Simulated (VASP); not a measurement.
Write the native input for VASP 6.6.1 that does the following.

```yaml
Task: relaxation of cell and atoms
Functional: LDA
Potentials_or_basis: VASP PAW LDA potentials, release 64 (Ta_pv)
Cutoff: 500 eV
k_mesh: 18 × 18 × 18
Occupations: gaussian, width 0.1 eV
Spin: no spin polarisation
Dipole_correction: no
Further_INCAR_settings: ALGO = Normal; EDIFF = 1e-07; IBRION = 2; EDIFFG = -0.002; NSW = 100; ISIF = 3
```

The structure of Ta lies in POSCAR:

```
Ta
1.0
   -1.6234893960      1.6234893960      1.6234893960
    1.6234893960     -1.6234893960      1.6234893960
    1.6234893960      1.6234893960     -1.6234893960
Ta
1
Direct
    0.0000000000      0.0000000000      0.0000000000
```

These files were run (other wordings do the same):

INCAR

```
ALGO = Normal
EDIFF = 1E-7
EDIFFG = -0.002
ENCUT = 500
GGA = CA
GGA_COMPAT = False
IBRION = 2
ISIF = 3
ISMEAR = 0
LASPH = True
LCHARG = False
LREAL = False
LWAVE = False
NELM = 120
NELMIN = 4
NSW = 100
PREC = Accurate
SIGMA = 0.1
```

KPOINTS

```
k-points
0
Gamma
  18 18 18
```

Potentials or basis: VASP PAW LDA potentials, release 64 (Ta_pv).

The run is started by

```sh
$ cat potpaw_LDA.64/Ta_pv/POTCAR > POTCAR
$ mpirun -np 1 vasp_std > vasp.out
```

Results of the run:

```
Relaxed volume                        : 17.28 Å³/atom
Relaxed cell                          : a = 2.821 Å, b = 2.821 Å, c = 2.821 Å, α = 109.47°, β = 109.47°, γ = 109.47°
Space group after relaxing (to 0.1 Å) : Im-3m (No. 229)
Energy gained by relaxing             : 1.0 meV/atom
Ionic steps                           : 3
Pressure after relaxing               : 0.0 GPa
Band gap on the k mesh                : zero (an odd number of electrons rules out a gap without spin polarisation)
```

Caveat: spin-orbit coupling is left out, which moves the levels of the heavy elements.

It took 46 s on 1 thread of Intel Xeon 8481C, on a shared host, peak memory 0.16 GiB.
